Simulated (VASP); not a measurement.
Wanted: the native input for a VASP 6.6.1 run.

```yaml
Task: single point
Functional: PBE
Potentials_or_basis: VASP PAW PBE potentials, release 64 (Ta_pv, Si)
Cutoff: 400 eV
k_mesh: 9 × 9 × 1
Occupations: gaussian, width 0.1 eV
Spin: no spin polarisation
Dipole_correction: yes
Further_INCAR_settings: ALGO = Normal; EDIFF = 1e-06; NBANDS = 14; NELMDL = -8
```

The structure of TaSi lies in POSCAR:

```
TaSi
1.0
    2.7482167245      0.0000000000      0.0000000000
   -1.3741083623      2.3800254986      0.0000000000
    0.0000000000      0.0000000000     29.0170206942
Ta Si
1 1
Direct
    0.0000000000      0.0000000000      0.2311837440
    0.0000000000      0.0000000000      0.3202167657
```

The cell was generated, and may not be a known phase.

These files were run (other wordings do the same):

INCAR

```
ALGO = Normal
DIPOL = 0.5 0.5 0.276
EDIFF = 1E-6
ENCUT = 400
GGA = PE
GGA_COMPAT = False
IDIPOL = 3
ISIF = 2
ISMEAR = 0
LASPH = True
LCHARG = True
LDIPOL = True
LELF = True
LREAL = False
LVACPOTAV = True
LVHAR = True
LWAVE = False
NBANDS = 14
NELM = 120
NELMDL = -8
PREC = Accurate
SIGMA = 0.1
```

KPOINTS

```
k-points
0
Gamma
  9 9 1
```

Potentials or basis: VASP PAW PBE potentials, release 64 (Ta_pv, Si).

Command:

```sh
$ cat potpaw_PBE.64/Ta_pv/POTCAR potpaw_PBE.64/Si/POTCAR > POTCAR
$ mpirun -np 1 vasp_std > vasp.out
```

It gave:

```json
{
  "Largest force": "0.005 eV/Å",
  "Band gap on the k mesh": "zero (an odd number of electrons rules out a gap without spin polarisation)"
}
```

Caveat: spin-orbit coupling is left out, which moves the levels of the heavy elements; an odd number of electrons without spin polarisation forces a metal; a magnetic or distorted state may lie lower.

Run time: 54 s on 1 thread of Intel(R) Xeon(R) Processor (Emerald Rapids), on a shared host, peak memory 0.24 GiB.
